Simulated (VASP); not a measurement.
# Sn3TeS2 (P6/mmm) in VASP: a series of runs

Sn3TeS2 is run at these levels: PBE; tasks: single point, relaxation of cell and atoms.

Everything below comes from runs of VASP 6.6.1. Logs are shortened: lines on timing, memory, paths and dates and some standing lists are left out, and cuts for length are marked.

**1. The cell of the first run**

It takes space group P6/mmm (No. 191, hexagonal). Conventional cell: a = 5.493 Å, b = 5.493 Å, c = 5.764 Å, α = 90.00°, β = 90.00°, γ = 120.00°. Sn (site symmetry -6m2) has 2 S at 2.88 Å and 6 Sn at 3.17 Å within 3.8 Å. Sn (site symmetry 6/mmm) has 2 Te at 2.88 Å and 6 Sn at 3.17 Å within 3.8 Å. Te (site symmetry 6/mmm) has 2 Sn at 2.88 Å and 6 S at 3.17 Å within 3.8 Å. S (site symmetry -6m2) has 2 Sn at 2.88 Å and 3 S at 3.17 Å and 3 Te at 3.17 Å within 3.8 Å.

The cell was generated, and may not be a known phase.

**2. Single point, PBE**

INCAR

```
PREC = Accurate
ENCUT = 500
EDIFF = 1E-6
ISMEAR = 0
SIGMA = 0.15
LREAL = F
LASPH = T
NELM = 120
ALGO = Normal
ISIF = 2
LWAVE = F
LCHARG = F
GGA = PE
NBANDS = 39
GGA_COMPAT = F
```

KPOINTS

```
regular mesh
0
Gamma
  3 3 2
```

POSCAR

```
Sn3TeS2
1.0
    5.4933215115      0.0000000027      0.0000000000
   -2.7466607581      4.7573559787      0.0000000000
    0.0000000000      0.0000000000      5.7638399787
Sn Te S
3 1 2
Direct
    0.3333333333      0.6666666667      0.5000000000
    0.6666666667      0.3333333333      0.5000000000
    0.0000000000      0.0000000000      0.5000000000
    0.0000000000      0.0000000000      0.0000000000
    0.3333333333      0.6666666667      0.0000000000
    0.6666666667      0.3333333333      0.0000000000
```

Potentials or basis: VASP PAW PBE potentials, release 64 (Sn_d, Te, S).

Launch:

```
$ cat potpaw_PBE.64/Sn_d/POTCAR potpaw_PBE.64/Te/POTCAR potpaw_PBE.64/S/POTCAR > POTCAR
$ mpirun -np 1 vasp_std > vasp.out
```

OUTCAR:

```text
PREC = Accurate
   ENCUT = 500
   EDIFF = 1E-6
   ISMEAR = 0
   LREAL = F
   LASPH = T
   NELM = 120
   ISIF = 2
   GGA = PE

 ion  position               nearest neighbor table
   1  0.333  0.667  0.500-   5 2.88   5 2.88   2 3.17   2 3.17   3 3.17   3 3.17   3 3.17   2 3.17

   2  0.667  0.333  0.500-   6 2.88   6 2.88   1 3.17   1 3.17   3 3.17   3 3.17   3 3.17   1 3.17

   3  0.000  0.000  0.500-   4 2.88   4 2.88   1 3.17   2 3.17   1 3.17   2 3.17   2 3.17   1 3.17

   4  0.000  0.000  0.000-   3 2.88   3 2.88   6 3.17   5 3.17   5 3.17   6 3.17   6 3.17   5 3.17

   5  0.333  0.667  0.000-   1 2.88   1 2.88   4 3.17   4 3.17   4 3.17
   6  0.667  0.333  0.000-   2 2.88   2 2.88   4 3.17   4 3.17   4 3.17

  LATTYP: Found a hexagonal cell.
 ALAT       =     5.4933215115
 C/A-ratio  =     1.0492449726

  Lattice vectors:

 A1 = (   5.4933215115,   0.0000000027,   0.0000000000)
 A2 = (  -2.7466607581,   4.7573559787,   0.0000000000)
 A3 = (   0.0000000000,   0.0000000000,   5.7638399787)

Analysis of symmetry for initial positions (statically):
=====================================================================
 Subroutine PRICEL returns:
 Original cell was already a primitive cell.

 Routine SETGRP: Setting up the symmetry group for a
 hexagonal supercell.

 Subroutine GETGRP returns: Found 24 space group operations
 (whereof 24 operations were pure point group operations)
 out of a pool of 24 trial point group operations.

The static configuration has the point symmetry D_6h.

Analysis of symmetry for dynamics (positions and initial velocities):
=====================================================================
 Subroutine PRICEL returns:
 Original cell was already a primitive cell.

 Routine SETGRP: Setting up the symmetry group for a
 hexagonal supercell.

 Subroutine GETGRP returns: Found 24 space group operations
 (whereof 24 operations were pure point group operations)
 out of a pool of 24 trial point group operations.

The dynamic configuration has the point symmetry D_6h.

 Subroutine INISYM returns: Found 24 space group operations
 (whereof 24 operations are pure point group operations),
 and found     1 'primitive' translations

----------------------------------------------------------------------------------------

                                     Primitive cell

  volume of cell :     150.6304

  direct lattice vectors                    reciprocal lattice vectors
     5.493321511  0.000000003  0.000000000     0.182039227  0.105100397  0.000000000
    -2.746660758  4.757355979  0.000000000    -0.000000000  0.210200793  0.000000000
     0.000000000  0.000000000  5.763839979     0.000000000  0.000000000  0.173495448

  length of vectors
     5.493321511  5.493321511  5.763839979     0.210200793  0.210200793  0.173495448

  position of ions in fractional coordinates (direct lattice)
     0.333333333  0.666666667  0.500000000
     0.666666667  0.333333333  0.500000000
     0.000000000  0.000000000  0.500000000
     0.000000000  0.000000000  0.000000000
     0.333333333  0.666666667  0.000000000
     0.666666667  0.333333333  0.000000000

  ion indices of the primitive-cell ions
   primitive index   ion index
                 1           1
                 2           2
                 3           3
                 4           4
                 5           5
                 6           6

----------------------------------------------------------------------------------------

 KPOINTS: regular mesh

Automatic generation of k-mesh.
 Grid dimensions read from file:
 generate k-points for:    3    3    2

 Generating k-lattice:

  Cartesian coordinates                     Fractional coordinates (reciprocal lattice)
     0.060679742  0.035033466  0.000000000     0.333333333  0.000000000  0.000000000
    -0.000000000  0.070066931  0.000000000    -0.000000000  0.333333333  0.000000000
     0.000000000  0.000000000  0.086747724     0.000000000  0.000000000  0.500000000

  Length of vectors
     0.070066931  0.070066931  0.086747724

  Shift w.r.t. Gamma in fractional coordinates (k-lattice)
     0.000000000  0.000000000  0.000000000

 Subroutine IBZKPT returns following result:
 ===========================================

 Found      6 irreducible k-points:

 Following reciprocal coordinates:
            Coordinates               Weight
  0.000000  0.000000  0.000000      1.000000
  0.333333  0.000000  0.000000      6.000000
  0.333333  0.333333  0.000000      2.000000
  0.000000  0.000000  0.500000      1.000000
  0.333333  0.000000  0.500000      6.000000
  0.333333  0.333333  0.500000      2.000000
   k-points           NKPTS =      6   k-points in BZ     NKDIM =      6   number of bands    NBANDS=     39
   number of dos      NEDOS =    301   number of ions     NIONS =      6
   total plane-waves  NPLWV =  67200
   dimension x,y,z NGX =    40 NGY =   40 NGZ =   42
   dimension x,y,z NGXF=    80 NGYF=   80 NGZF=   84
   ions per type =               3   1   2
   NGX,Y,Z   is equivalent  to a cutoff of  12.11, 12.11, 12.11 a.u.
   NGXF,Y,Z  is equivalent  to a cutoff of  24.21, 24.21, 24.23 a.u.
 SYSTEM =  unknown system
   PREC   = accura    normal or accurate (medium, high low for compatibility)
   ISTART =      0    job   : 0-new  1-cont  2-samecut
   ICHARG =      2    charge: 1-file 2-atom 10-const
   ISPIN  =      1    spin polarized calculation?
   LNONCOLLINEAR =      F non collinear calculations
   LSORBIT =      F    spin-orbit coupling
   LASPH  =      T    aspherical Exc in radial PAW
   ENCUT  =  500.0 eV  36.75 Ry    6.06 a.u.  10.02 10.02 10.51*2*pi/ulx,y,z
   NELM   =    120;   NELMIN=  2; NELMDL= -5     # of ELM steps
   EDIFF  = 0.1E-05   stopping-criterion for ELM
   LREAL  =      F    real-space projection
   EDIFFG = 0.1E-04   stopping-criterion for IOM
   NSW    =      0    number of steps for IOM
   IBRION =     -1    ionic relax: 0-MD 1-quasi-New 2-CG
   NFREE  =      0    steps in history (QN), initial steepest desc. (CG)
   ISIF   =      2    stress and relaxation
   ISYM   =      2    0-nonsym 1-usesym 2-fastsym
   POTIM  = 0.5000    time-step for ionic-motion
   TEBEG  =    0.0;   TEEND  =   0.0 temperature during run
   PSTRESS=    0.0 pullay stress
   NELECT =      60.0000    total number of electrons
   NUPDOWN=      -1.0000    fix difference up-down
   EMIN   =  10.00;   EMAX   =-10.00  energy-range for DOS
   EFERMI =   0.00;   METHOD = LEGACY
   ISMEAR =     0;   SIGMA  =   0.15  broadening in eV -4-tet -1-fermi 0-gaus
   EFERMI_NEDOS =   21; number of points for ismear=-14 and -15
   IALGO  =     38    algorithm
   IMIX   =      4    mixing-type and parameters
     AMIX     =   0.40;   BMIX     =  1.00
     AMIX_MAG =   1.60;   BMIX_MAG =  1.00
  volume/ion in A,a.u.               =      25.11       169.42
  Fermi-wavevector in a.u.,A,eV,Ry     =   1.204540  2.276250 19.740903  1.450915
  Thomas-Fermi vector in A             =   2.340262
   LORBIT       =      0    0 simple, 1 ext, 2 COOP (PROOUT), +10 PAW based schemes
   GGA     = PE    functional components
   LHFCALC =     F    Hartree Fock is set to
   AEXX    =    0.0000 exact exchange contribution
   IVDW    =     0    specifies the selected vdW correction
   LEPSILON=     F    determine dielectric tensor
   LRPA    =     F    only Hartree local field effects (RPA)
 non-spin polarized calculation
 Gauss-broadening in eV      SIGMA  =   0.15
  energy-cutoff  :      500.00
  volume of cell :      150.63
 maximum number of plane-waves:      3852
   NGX = 21   NGY = 21   NGZ = 21

 number of electron      59.9999986 magnetization

 Free energy of the ion-electron system (eV)
  ---------------------------------------------------
  ext. energy  EPLUGINS =         0.00000000
  ---------------------------------------------------
  free energy    TOTEN  =       -20.66412169 eV

  energy without entropy =      -20.55348476  energy(sigma->0) =      -20.60880323

 E-fermi :   7.1393     XC(G=0): -10.1020

 val. band max:        7.1287715768   @ k =   0.3333   0.0000   0.5000
 cond. band min:       7.1550216574   @ k =   0.3333   0.3333   0.5000
 fundamental gap:      0.0262500806
 Fermi energy:         7.1393137608

 k-point     1 :       0.0000    0.0000    0.0000
  band No.  band energies     occupation
      1     -14.9514      2.00000
      2     -14.8721      2.00000
      3     -14.8721      2.00000
      4     -14.8641      2.00000
      5     -14.8641      2.00000
      6     -14.7321      2.00000
[... 31 lines left out ...]
     38      12.0623      0.00000
     39      12.0623      0.00000

 k-point     2 :       0.3333    0.0000    0.0000
  band No.  band energies     occupation
      1     -14.9503      2.00000
      2     -14.9059      2.00000
      3     -14.8932      2.00000
      4     -14.8690      2.00000
      5     -14.8611      2.00000
      6     -14.7887      2.00000
[... 31 lines left out ...]
     38      11.7323      0.00000
     39      12.9513      0.00000

 k-point     3 :       0.3333    0.3333    0.0000
  band No.  band energies     occupation
      1     -14.9601      2.00000
      2     -14.9324      2.00000
      3     -14.9324      2.00000
      4     -14.8637      2.00000
      5     -14.8637      2.00000
      6     -14.7813      2.00000
[... 31 lines left out ...]
     38      12.6588      0.00000
     39      12.6588      0.00000

 k-point     4 :       0.0000    0.0000    0.5000
  band No.  band energies     occupation
      1     -14.9485      2.00000
      2     -14.8721      2.00000
      3     -14.8721      2.00000
      4     -14.8649      2.00000
      5     -14.8649      2.00000
      6     -14.7320      2.00000
[... 31 lines left out ...]
     38      15.0034      0.00000
     39      15.0037      0.00000

 k-point     5 :       0.3333    0.0000    0.5000
  band No.  band energies     occupation
      1     -14.9485      2.00000
      2     -14.9051      2.00000
      3     -14.8932      2.00000
      4     -14.8698      2.00000
      5     -14.8619      2.00000
      6     -14.7887      2.00000
[... 31 lines left out ...]
     38      11.1834      0.00000
     39      12.4712      0.00000

 k-point     6 :       0.3333    0.3333    0.5000
  band No.  band energies     occupation
      1     -14.9585      2.00000
      2     -14.9322      2.00000
      3     -14.9322      2.00000
      4     -14.8645      2.00000
      5     -14.8645      2.00000
      6     -14.7804      2.00000
[... 31 lines left out ...]
     38      12.0407      0.00000
     39      12.1877      0.00000

------------------------ aborting loop because EDIFF is reached ----------------------------------------

  FORCE on cell =-STRESS in cart. coord.  units (eV):
  Direction    XX          YY          ZZ          XY          YZ          ZX
  --------------------------------------------------------------------------------------
  -------------------------------------------------------------------------------------
  Total        0.0452267      0.0452267     -0.1079021     -0.0000000      0.0000000      0.0000000
  in kB        0.4810531      0.4810531     -1.1476992     -0.0000000      0.0000000      0.0000000
  external PRESSURE =      -0.0618643 kB  Pullay stress =       0.0000000 kB

 VOLUME and BASIS-vectors are now :
 -----------------------------------------------------------------------------
  energy-cutoff  :      500.00
  volume of cell :      150.63
      direct lattice vectors                 reciprocal lattice vectors
     5.493321511  0.000000003  0.000000000     0.182039227  0.105100397  0.000000000
    -2.746660758  4.757355979  0.000000000    -0.000000000  0.210200793  0.000000000
     0.000000000  0.000000000  5.763839979     0.000000000  0.000000000  0.173495448

 POSITION                                       TOTAL-FORCE (eV/Angst)
 -----------------------------------------------------------------------------------
     -0.00000      3.17157      2.88192        -0.000000      0.000000      0.000000
      2.74666      1.58579      2.88192        -0.000000     -0.000000     -0.000000
      0.00000      0.00000      2.88192        -0.000000     -0.000000      0.000000
      0.00000      0.00000      0.00000        -0.000000     -0.000000      0.000000
     -0.00000      3.17157      0.00000        -0.000000      0.000000      0.000000
      2.74666      1.58579      0.00000         0.000000     -0.000000      0.000000
 -----------------------------------------------------------------------------------
    total drift:                               -0.000000     -0.000000      0.000000

  FREE ENERGIE OF THE ION-ELECTRON SYSTEM (eV)
  ---------------------------------------------------
  free  energy   TOTEN  =       -20.6641216867 eV

  energy  without entropy=      -20.5534847633  energy(sigma->0) =      -20.60880323
```

Run time: 69 s. Hardware: 1 thread of Intel Xeon 8481C, shared host; peak memory 0.25 GiB.

Results:

- Free energy: -20.6641 eV
- Pressure: 0.0 GPa
- Band gap on the k mesh: zero (bands 30 and 31 overlap by 1.21 eV)

Caveat: the k points lie up to 0.55 Å⁻¹ apart, too coarse for converged energies and pressures of a metal; spin-orbit coupling is left out, which moves the levels of the heavy elements.

**3. Relaxation of cell and atoms, PBE**

This run uses another cell than the first one, of 27.05 Å³/atom.

INCAR

```
SYSTEM = Sn3TeS2
PREC     = Accurate       ! precision mode
ENCUT    = 500            ! plane-wave cutoff, eV
EDIFF    = 1E-7           ! SCF threshold, eV
ISMEAR   = 0              ! smearing method
SIGMA    = 0.15           ! smearing width, eV
LREAL    = .False.        ! projectors in reciprocal space
LASPH    = .True.         ! aspherical terms in the spheres
NELM     = 120            ! most SCF steps
ALGO     = Normal         ! electronic algorithm
ISIF     = 3              ! what is computed and relaxed
LWAVE    = .False.        ! write WAVECAR
LCHARG   = .False.        ! write CHGCAR
GGA      = PE             ! functional
IBRION   = 2              ! ionic algorithm
NSW      = 36             ! ionic steps
EDIFFG   = -0.08          ! ionic threshold
GGA_COMPAT= .False.      
NELMIN   = 4
```

KPOINTS

```
regular mesh
0
Gamma
  2 2 3
  0 0 0
```

POSCAR

```
Sn3TeS2
1.0
    6.6906735500      0.0000000000      0.0000000000
   -3.3453367800      5.7942932700      0.0000000000
    0.0000000000      0.0000000000      4.1866583700
Sn Te S
3 1 2
Direct
    0.5000000000      0.0000000000      0.5000000000
    0.5000000000      0.5000000000      0.5000000000
    0.0000000000      0.5000000000      0.5000000000
    0.0000000000      0.0000000000      0.0000000000
    0.3333333300      0.6666666700      0.0000000000
    0.6666666700      0.3333333300      0.0000000000
```

Potentials or basis: VASP PAW PBE potentials, release 64 (Sn_d, Te, S).

Launch:

```
$ cat potpaw_PBE.64/Sn_d/POTCAR potpaw_PBE.64/Te/POTCAR potpaw_PBE.64/S/POTCAR > POTCAR
$ mpirun -np 1 vasp_std > vasp.out
```

Run time: 73 s. Hardware: 1 thread of Intel Xeon 8481C, shared host; peak memory 0.29 GiB.

It converged, with:

* Free energy: -22.8803 eV
* Relaxed volume: 28.72 Å³/atom
* Relaxed cell: a = 7.175 Å, b = 7.175 Å, c = 3.864 Å, α = 90.00°, β = 90.00°, γ = 120.00°
* Space group after relaxing (to 0.1 Å): P6/mmm (No. 191)
* Energy gained by relaxing: 63.9 meV/atom
* Ionic steps: 4
* Pressure after relaxing: 0.4 GPa
* Band gap on the k mesh: zero (filled and empty bands overlap)

Step by step:
```csv
step,energy change (eV),largest force (eV/Å),pressure (GPa),volume (Å³)
1,0.0000,0.0000,1.08,162.31
2,-0.2471,0.0000,0.41,166.45
3,-0.3754,0.0000,0.27,171.05
4,-0.3836,0.0000,0.36,172.30
```

Final structure:
```cif
data_structure
_symmetry_space_group_name_H-M 'P 1'
_symmetry_Int_Tables_number 1
_cell_length_a 7.1755
_cell_length_b 7.1755
_cell_length_c 3.8641
_cell_angle_alpha 90.000
_cell_angle_beta 90.000
_cell_angle_gamma 120.000
_cell_volume 172.30
loop_
_atom_site_label
_atom_site_type_symbol
_atom_site_fract_x
_atom_site_fract_y
_atom_site_fract_z
_atom_site_occupancy
Sn1 Sn 0.50000 0.00000 0.50000 1
Sn2 Sn 0.50000 0.50000 0.50000 1
Sn3 Sn 0.00000 0.50000 0.50000 1
Te1 Te 0.00000 0.00000 0.00000 1
S1 S 0.33333 0.66667 0.00000 1
S2 S 0.66667 0.33333 0.00000 1
```

Levels at points of the mesh, in eV from the Fermi level:
```
           k point  band 28  band 29  band 30  band 31  band 32  band 33
(0.00, 0.00, 0.00)    -0.24    -0.02    -0.02     0.48     1.98     1.98
(0.50, 0.00, 0.00)    -1.21    -0.14    -0.03     0.43     1.28     1.92
```

Caveat: the k points lie up to 0.54 Å⁻¹ apart in the final cell; semilocal functionals underestimate gaps, and a narrow one can read as zero; spin-orbit coupling is left out, which moves the levels of the heavy elements.

The gap in the log of VASP goes by the Fermi energy; the results here count the filled bands.